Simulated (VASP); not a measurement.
# HfSiO4 (I4_1/amd) in VASP: a series of runs

HfSiO4 is run at these levels: LDA, PBEsol; tasks: single point.

All numbers are computed with VASP 6.6.1; they aren't measurements. Logs are shortened: lines on timing, memory, paths and dates and some standing lists are left out, and cuts for length are marked.

## Step 1: The cell of the first run

Symmetry: I4_1/amd, No. 141, tetragonal system. Conventional cell: a = 6.582 Å, b = 6.582 Å, c = 5.972 Å, α = 90.00°, β = 90.00°, γ = 90.00°. Within 2.8 Å of Hf (site symmetry -4m2) lie 8 O at 2.12 to 2.26 Å. Si (site symmetry -4m2) has 4 O at 1.62 Å within 2.2 Å. O (site symmetry m) has 1 Si at 1.62 Å and 2 Hf at 2.12 to 2.26 Å within 2.3 Å.

## Step 2: Single point, LDA

The input, INCAR:

```
SYSTEM = HfSiO4
ALGO = Normal ; EDIFF = 1E-6
ENCUT = 520 ; ISIF = 2
ISMEAR = 0 ; LASPH = .True.
LCHARG = .False. ; LREAL = .False.
LWAVE = .False. ; NBANDS = 50
NELM = 100 ; PREC = Accurate
SIGMA = 0.01
```

The input, KPOINTS:

```
k-points
0
Gamma
  6 6 6
  0 0 0
```

The input, POSCAR:

```
HfSiO4
1.0
   -3.2908246607      3.2908246607      2.9857636491
    3.2908246607     -3.2908246607      2.9857636491
    3.2908246607      3.2908246607     -2.9857636491
Hf Si O
2 2 8
Direct
    0.7500000000      0.2500000000      0.5000000000
    0.0000000000      0.0000000000      0.0000000000
    0.2500000000      0.7500000000      0.5000000000
    0.5000000000      0.5000000000      0.0000000000
    0.1352530585      0.3198799958      0.8153730627
    0.0698799958      0.7545069331      0.6846269373
    0.5045069331      0.3198799958      0.1846269373
    0.0698799958      0.3852530585      0.3153730627
    0.6147469415      0.9301200042      0.6846269373
    0.6801200042      0.8647469415      0.1846269373
    0.2454930669      0.9301200042      0.3153730627
    0.6801200042      0.4954930669      0.8153730627
```

Potentials or basis: VASP PAW LDA potentials, release 64 (Hf_pv, Si, O).

On the command line:

```
cat potpaw_LDA.64/Hf_pv/POTCAR potpaw_LDA.64/Si/POTCAR potpaw_LDA.64/O/POTCAR > POTCAR
mpirun -np 1 vasp_std > vasp.out
```

OUTCAR:

```text
SYSTEM = HfSiO4
   EDIFF = 1E-6
   ENCUT = 520
   ISIF = 2
   ISMEAR = 0
   LASPH = .True.
   LREAL = .False.
   NELM = 100
   PREC = Accurate

 ion  position               nearest neighbor table
   1  0.750  0.250  0.500-   5 2.12   7 2.12  10 2.12  12 2.12  11 2.26   9 2.26   8 2.26   6 2.26
                             3 2.99   3 2.99   2 3.61   2 3.61   2 3.61   2 3.61
   2  0.000  0.000  0.000-   6 2.12   8 2.12   9 2.12  11 2.12  12 2.26   5 2.26  10 2.26   7 2.26
                             4 2.99   4 2.99   1 3.61   1 3.61   1 3.61   1 3.61
   3  0.250  0.750  0.500-  11 1.62   8 1.62   9 1.62   6 1.62   1 2.99   1 2.99
   4  0.500  0.500  0.000-  12 1.62   7 1.62  10 1.62   5 1.62   2 2.99   2 2.99
   5  0.135  0.320  0.815-   4 1.62   1 2.12   2 2.26
   6  0.070  0.755  0.685-   3 1.62   2 2.12   1 2.26
   7  0.505  0.320  0.185-   4 1.62   1 2.12   2 2.26
   8  0.070  0.385  0.315-   3 1.62   2 2.12   1 2.26
   9  0.615  0.930  0.685-   3 1.62   2 2.12   1 2.26
  10  0.680  0.865  0.185-   4 1.62   1 2.12   2 2.26
  11  0.245  0.930  0.315-   3 1.62   2 2.12   1 2.26
  12  0.680  0.495  0.815-   4 1.62   1 2.12   2 2.26

  LATTYP: Found a body centered tetragonal cell.
 ALAT       =     6.5816493214
 C/A-ratio  =     0.9072995243

  Lattice vectors:

 A1 = (  -3.2908246607,   3.2908246607,   2.9857636491)
 A2 = (   3.2908246607,  -3.2908246607,   2.9857636491)
 A3 = (   3.2908246607,   3.2908246607,  -2.9857636491)

Analysis of symmetry for initial positions (statically):
=====================================================================
 Subroutine PRICEL returns:
 Original cell was already a primitive cell.

 Routine SETGRP: Setting up the symmetry group for a
 body centered tetragonal supercell.

 Subroutine GETGRP returns: Found 16 space group operations
 (whereof  8 operations were pure point group operations)
 out of a pool of 16 trial point group operations.

The static configuration has the point symmetry D_2d.
 The point group associated with its full space group is D_4h.

Analysis of symmetry for dynamics (positions and initial velocities):
=====================================================================
 Subroutine PRICEL returns:
 Original cell was already a primitive cell.

 Routine SETGRP: Setting up the symmetry group for a
 body centered tetragonal supercell.

 Subroutine GETGRP returns: Found 16 space group operations
 (whereof  8 operations were pure point group operations)
 out of a pool of 16 trial point group operations.

The dynamic configuration has the point symmetry D_2d.
 The point group associated with its full space group is D_4h.

 Subroutine INISYM returns: Found 16 space group operations
 (whereof  8 operations are pure point group operations),
 and found     1 'primitive' translations

----------------------------------------------------------------------------------------

                                     Primitive cell

  volume of cell :     129.3376

  direct lattice vectors                    reciprocal lattice vectors
    -3.290824661  3.290824661  2.985763649     0.000000000  0.151937600  0.167461346
     3.290824661 -3.290824661  2.985763649     0.151937600  0.000000000  0.167461346
     3.290824661  3.290824661 -2.985763649     0.151937600  0.151937600  0.000000000

  length of vectors
     5.529361488  5.529361488  5.529361488     0.226115759  0.226115759  0.214872214

  position of ions in fractional coordinates (direct lattice)
     0.750000000  0.250000000  0.500000000
     0.000000000  0.000000000  0.000000000
     0.250000000  0.750000000  0.500000000
     0.500000000  0.500000000  0.000000000
     0.135253058  0.319879996  0.815373063
     0.069879996  0.754506933  0.684626937
     0.504506933  0.319879996  0.184626937
     0.069879996  0.385253058  0.315373063
     0.614746942  0.930120004  0.684626937
     0.680120004  0.864746942  0.184626937
     0.245493067  0.930120004  0.315373063
     0.680120004  0.495493067  0.815373063

  ion indices of the primitive-cell ions
   primitive index   ion index
                 1           1
                 2           2
                 3           3
                 4           4
                 5           5
                 6           6
                 7           7
                 8           8
                 9           9
                10          10
                11          11
                12          12

----------------------------------------------------------------------------------------

 KPOINTS: k-points

Automatic generation of k-mesh.
 Grid dimensions read from file:
 generate k-points for:    6    6    6

 Generating k-lattice:

  Cartesian coordinates                     Fractional coordinates (reciprocal lattice)
     0.000000000  0.025322933  0.027910224     0.166666667  0.000000000  0.000000000
     0.025322933  0.000000000  0.027910224     0.000000000  0.166666667  0.000000000
     0.025322933  0.025322933  0.000000000     0.000000000  0.000000000  0.166666667

  Length of vectors
     0.037685960  0.037685960  0.035812036

  Shift w.r.t. Gamma in fractional coordinates (k-lattice)
     0.000000000  0.000000000  0.000000000

 Subroutine IBZKPT returns following result:
 ===========================================

 Found     30 irreducible k-points:

 Following reciprocal coordinates:
            Coordinates               Weight
  0.000000  0.000000  0.000000      1.000000
  0.166667  0.000000  0.000000      8.000000
  0.333333 -0.000000  0.000000      8.000000
  0.500000  0.000000 -0.000000      4.000000
  0.166667  0.166667  0.000000      8.000000
  0.333333  0.166667  0.000000     16.000000
[... 16 lines left out ...]
 -0.333333 -0.333333  0.166667      8.000000
 -0.166667 -0.333333  0.166667      8.000000
 [... further k-points ...]
   k-points           NKPTS =     30   k-points in BZ     NKDIM =     30   number of bands    NBANDS=     50
   number of dos      NEDOS =    301   number of ions     NIONS =     12
   total plane-waves  NPLWV =  74088
   dimension x,y,z NGX =    42 NGY =   42 NGZ =   42
   dimension x,y,z NGXF=    84 NGYF=   84 NGZF=   84
   ions per type =               2   2   8
   NGX,Y,Z   is equivalent  to a cutoff of  12.63, 12.63, 12.63 a.u.
   NGXF,Y,Z  is equivalent  to a cutoff of  25.26, 25.26, 25.26 a.u.
 SYSTEM =  HfSiO4
   PREC   = accura    normal or accurate (medium, high low for compatibility)
   ISTART =      0    job   : 0-new  1-cont  2-samecut
   ICHARG =      2    charge: 1-file 2-atom 10-const
   ISPIN  =      1    spin polarized calculation?
   LNONCOLLINEAR =      F non collinear calculations
   LSORBIT =      F    spin-orbit coupling
   LASPH  =      T    aspherical Exc in radial PAW
   ENCUT  =  520.0 eV  38.22 Ry    6.18 a.u.  10.28 10.28 10.28*2*pi/ulx,y,z
   NELM   =    100;   NELMIN=  2; NELMDL= -5     # of ELM steps
   EDIFF  = 0.1E-05   stopping-criterion for ELM
   LREAL  =      F    real-space projection
   EDIFFG = 0.1E-04   stopping-criterion for IOM
   NSW    =      0    number of steps for IOM
   IBRION =     -1    ionic relax: 0-MD 1-quasi-New 2-CG
   NFREE  =      0    steps in history (QN), initial steepest desc. (CG)
   ISIF   =      2    stress and relaxation
   ISYM   =      2    0-nonsym 1-usesym 2-fastsym
   POTIM  = 0.5000    time-step for ionic-motion
   TEBEG  =    0.0;   TEEND  =   0.0 temperature during run
   PSTRESS=    0.0 pullay stress
   NELECT =      76.0000    total number of electrons
   NUPDOWN=      -1.0000    fix difference up-down
   EMIN   =  10.00;   EMAX   =-10.00  energy-range for DOS
   EFERMI =   0.00;   METHOD = LEGACY
   ISMEAR =     0;   SIGMA  =   0.01  broadening in eV -4-tet -1-fermi 0-gaus
   EFERMI_NEDOS =   21; number of points for ismear=-14 and -15
   IALGO  =     38    algorithm
   IMIX   =      4    mixing-type and parameters
     AMIX     =   0.40;   BMIX     =  1.00
     AMIX_MAG =   1.60;   BMIX_MAG =  1.00
  volume/ion in A,a.u.               =      10.78        72.73
  Fermi-wavevector in a.u.,A,eV,Ry     =   1.371211  2.591214 25.581953  1.880221
  Thomas-Fermi vector in A             =   2.496928
   LORBIT       =      0    0 simple, 1 ext, 2 COOP (PROOUT), +10 PAW based schemes
   GGA     = CA    functional components
   LHFCALC =     F    Hartree Fock is set to
   AEXX    =    0.0000 exact exchange contribution
   IVDW    =     0    specifies the selected vdW correction
   LEPSILON=     F    determine dielectric tensor
   LRPA    =     F    only Hartree local field effects (RPA)
 non-spin polarized calculation
 Gauss-broadening in eV      SIGMA  =   0.01
  energy-cutoff  :      520.00
  volume of cell :      129.34
 maximum number of plane-waves:      3523
 NGX is ok and might be reduce to    42
   NGX = 21   NGY = 21   NGZ = 21

 number of electron      76.0000004 magnetization

 Free energy of the ion-electron system (eV)
  ---------------------------------------------------
  ext. energy  EPLUGINS =         0.00000000
  ---------------------------------------------------
  free energy    TOTEN  =      -118.95362508 eV

  energy without entropy =     -118.95362508  energy(sigma->0) =     -118.95362508

 E-fermi :   3.1292     XC(G=0): -11.5859

 val. band max:        3.0546363313   @ k =   0.0000   0.0000   0.0000
 cond. band min:       8.2607484078   @ k =   0.3333   0.3333   0.1667
 fundamental gap:      5.2061120765
 Fermi energy:         3.1291933725

 k-point     1 :       0.0000    0.0000    0.0000
  band No.  band energies     occupation
      1     -26.1008      2.00000
      2     -26.1008      2.00000
      3     -26.0294      2.00000
      4     -26.0195      2.00000
      5     -25.9204      2.00000
      6     -25.9204      2.00000
[... 42 lines left out ...]
     49      12.1873      0.00000
     50      12.6827      0.00000
[... 1217 lines left out ...]
     49      11.7624      0.00000
     50      12.4984      0.00000

 [... further k-points ...]
[... 5 lines left out ...]
  --------------------------------------------------------------------------------------
  -------------------------------------------------------------------------------------
  Total       -5.5514416     -5.5514416     -5.5493314      0.0000000      0.0000000      0.0000000
  in kB      -68.7688016    -68.7688016    -68.7426604      0.0000000      0.0000000      0.0000000
  external PRESSURE =     -68.7600879 kB  Pullay stress =       0.0000000 kB

 VOLUME and BASIS-vectors are now :
 -----------------------------------------------------------------------------
  energy-cutoff  :      520.00
  volume of cell :      129.34
      direct lattice vectors                 reciprocal lattice vectors
    -3.290824661  3.290824661  2.985763649     0.000000000  0.151937600  0.167461346
     3.290824661 -3.290824661  2.985763649     0.151937600  0.000000000  0.167461346
     3.290824661  3.290824661 -2.985763649     0.151937600  0.151937600  0.000000000

 POSITION                                       TOTAL-FORCE (eV/Angst)
 -----------------------------------------------------------------------------------
      0.00000      3.29082      1.49288         0.000000      0.000000      0.000000
      0.00000      0.00000      0.00000         0.000000      0.000000      0.000000
      3.29082      0.00000      1.49288         0.000000      0.000000      0.000000
      0.00000      0.00000      2.98576        -0.000000      0.000000      0.000000
      3.29082      2.07567     -1.07559         0.000000     -0.283951     -0.396439
      4.50597     -0.00000      0.41729         0.283951      0.000000     -0.396439
      0.00000      1.21515      1.91017        -0.000000      0.283951     -0.396439
      2.07567      0.00000      0.41729        -0.283951      0.000000     -0.396439
      3.29082      1.21515      2.56847        -0.000000      0.283951      0.396439
      1.21515      0.00000      4.06136         0.283951      0.000000      0.396439
      3.29082     -1.21515      2.56847         0.000000     -0.283951      0.396439
      2.07567      3.29082      1.07559        -0.283951      0.000000      0.396439
 -----------------------------------------------------------------------------------
    total drift:                               -0.000000     -0.000000     -0.000000

  FREE ENERGIE OF THE ION-ELECTRON SYSTEM (eV)
  ---------------------------------------------------
  free  energy   TOTEN  =      -118.9536250833 eV

  energy  without entropy=     -118.9536250833  energy(sigma->0) =     -118.95362508
```

Wall time 1.9 min (1 thread of AMD EPYC 9R45 (Zen 5), shared host); peak memory 0.28 GiB.

Results:

```yaml
Free_energy: -118.9536 eV
Pressure: -6.9 GPa
Largest_force: 0.488 eV/Å
Band_gap_on_the_k_mesh: 5.21 eV (least direct gap 5.57 eV)
```

Forces in eV/Å, atoms in the order of the input:
```
Hf   0.000  0.000  0.000
Hf   0.000  0.000  0.000
Si   0.000  0.000  0.000
Si   0.000  0.000  0.000
O    0.000 -0.284 -0.396
O    0.284  0.000 -0.396
O    0.000  0.284 -0.396
O   -0.284  0.000 -0.396
O    0.000  0.284  0.396
O    0.284  0.000  0.396
O    0.000 -0.284  0.396
O   -0.284  0.000  0.396
```

Caveat: the cell stands under tension; spin-orbit coupling is left out, which moves the levels of the heavy elements.

(Continued in part 2 of 2.)
